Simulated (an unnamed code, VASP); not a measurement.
## C in VASP and in the unnamed code

```
C
1.0
    -4.91212   -2.83601    6.69402
     4.91212   -2.83601    6.69402
     0.00000    5.67202    6.69402
C
63
Direct
  0.41657 0.16805 0.16641
  0.68032 0.40234 0.16602
  0.91634 0.66788 0.16621
  0.66405 0.16196 0.42167
  0.91603 0.41755 0.41591
  0.91624 0.16776 0.66617
  0.16610 0.41762 0.16601
  0.41678 0.66586 0.16628
  0.66688 0.91839 0.16673
  0.16617 0.16768 0.41605
  0.42007 0.41527 0.41317
  0.66643 0.66795 0.41629
  0.91280 0.91299 0.42158
  0.41430 0.16585 0.66812
  0.66630 0.41778 0.66615
  0.91666 0.66316 0.66799
  0.66666 0.16817 0.91653
  0.92140 0.41202 0.91490
  0.15331 0.92944 0.16604
  0.16614 0.66900 0.41310
  0.41656 0.91807 0.41642
  0.16900 0.41802 0.66113
  0.41638 0.66789 0.66628
  0.66363 0.91267 0.67133
  0.16321 0.17046 0.91500
  0.41637 0.41787 0.91628
  0.66738 0.66212 0.91886
  0.91658 0.91810 0.91645
  0.16633 0.91788 0.66621
  0.16629 0.66781 0.91621
  0.41320 0.91648 0.91894
  0.58341 0.08495 0.08324
  0.85201 0.31868 0.07766
  0.82431 0.07339 0.34900
  0.06976 0.10116 0.07770
  0.33292 0.33447 0.08281
  0.58835 0.57564 0.08462
  0.83329 0.83480 0.08311
  0.33304 0.08458 0.33290
  0.58633 0.32908 0.33289
  0.83285 0.58436 0.33269
  0.57994 0.07932 0.58838
  0.83275 0.33428 0.58259
  0.83315 0.08467 0.83298
  0.08282 0.58432 0.08269
  0.32660 0.83745 0.08465
  0.08253 0.33405 0.33238
  0.33407 0.58310 0.33132
  0.58326 0.83478 0.33308
  0.08284 0.08436 0.58268
  0.33565 0.33241 0.58003
  0.58297 0.58447 0.58278
  0.83017 0.82886 0.58826
  0.33053 0.08311 0.83477
  0.58304 0.33454 0.83290
  0.83393 0.57937 0.83466
  0.07995 0.83527 0.33278
  0.08324 0.58457 0.57995
  0.33302 0.83457 0.58286
  0.08720 0.33620 0.82476
  0.33292 0.58445 0.83282
  0.58069 0.82972 0.83756
  0.08296 0.83451 0.83285
```

Alike in both runs: functional PBE; k mesh 3 × 3 × 3; occupations gaussian, width 0.05 eV; collinear spin.

The unnamed code relaxed the structure, and its values are those at the end. VASP's run is a single point on that final structure, the one shown.

|  | VASP | unnamed code |
| --- | --- | --- |
| version | VASP 6.6.1 | unnamed code |
| potentials or method | VASP PAW PBE potentials, release 64 (C) | scalar-relativistic, plane waves, PAW |
| plane-wave cutoff (eV) | 520 | 420 |
| valence electrons in the cell | 252 | 252 |

|  | VASP | unnamed code | unnamed code less VASP |
| --- | --- | --- | --- |
| rms of the force components (eV/Å) | 0.010 | 0.005 | -0.0045 |
| net moment per atom (μB) | 0.02 | 0.02 | 0.000 |
| size of the moment on the site where the two differ most (μB) | 0.52 | 0.33 | -0.191 |

Site moments also hang on the region over which each program counts them.

How long it took:

- unnamed code: 38 min of wall time on 4 threads of an Arm Neoverse N1, started by `dft run input.yaml --threads 4 --pin off --max-ram 10240MiB --backend cpu --events-out ev --progress --plain --runs-dir out`.

Each run was timed once on a host shared with other jobs, which can slow it. The unnamed code's time covers its whole relaxation, of 10 steps. The unnamed code was a development build.
